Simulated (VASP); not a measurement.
Set up this calculation in VASP 6.6.1, as the native input.

| Property | Result |
| --- | --- |
| Task | single point |
| Functional | RPBE |
| Potentials or basis | VASP PAW PBE potentials, release 64 (K_sv, Mn_pv, As) |
| Cutoff | 520 eV |
| k mesh | 5 × 5 × 5 |
| Occupations | fermi-dirac, width 0.1 eV |
| Spin | no spin polarisation |
| Dipole correction | no |
| Further INCAR settings | ALGO = Normal; EDIFF = 1e-06; NBANDS = 48 |

The structure of KMn4As3 lies in POSCAR:

```
KMn4As3
1.0
    4.0313950000      0.0000000000      0.0000000000
   -2.0156980000      3.4912950000      0.0000000000
   -2.0156980000      1.1637650000     10.9213370000
K Mn As
1 4 3
Direct
    0.5000000000      0.5000000000      0.5000000000
    0.0902700000      0.9097300000      0.2708100000
    0.9097300000      0.0902700000      0.7291900000
    0.3017700000      0.6982300000      0.9053100000
    0.6982300000      0.3017700000      0.0946900000
    0.2290400000      0.7709600000      0.6871200000
    0.7709600000      0.2290400000      0.3128800000
    0.0000000000      0.0000000000      0.0000000000
```

One way to write it, as run:

INCAR

```
PREC = Accurate
ENCUT = 520
EDIFF = 1E-6
ISMEAR = -1
SIGMA = 0.1
LREAL = F
LASPH = T
NELM = 100
ALGO = Normal
ISIF = 2
LWAVE = F
LCHARG = T
GGA = RP
LELF = T
LVHAR = T
NBANDS = 48
```

KPOINTS

```
Automatic mesh
0
Gamma
  5 5 5
```

Potentials or basis: VASP PAW PBE potentials, release 64 (K_sv, Mn_pv, As).

Run with:

```sh
$ cat potpaw_PBE.64/K_sv/POTCAR potpaw_PBE.64/Mn_pv/POTCAR potpaw_PBE.64/As/POTCAR > POTCAR
$ mpirun -np 1 vasp_std > vasp.out
```

Results of the run:

```
Pressure               : -5.4 GPa
Largest force          : 2.352 eV/Å
Band gap on the k mesh : zero (bands 38 and 39 overlap by 0.16 eV)
```

Caveat: the k points lie up to 0.36 Å⁻¹ apart; the PAW data sets were made with another functional, which shifts forces and pressure a little; the run has no spin polarisation.

Run time: 5.1 min on 1 thread of Oxide Virtual Turin-like Processor (shared host), peak memory 0.29 GiB.
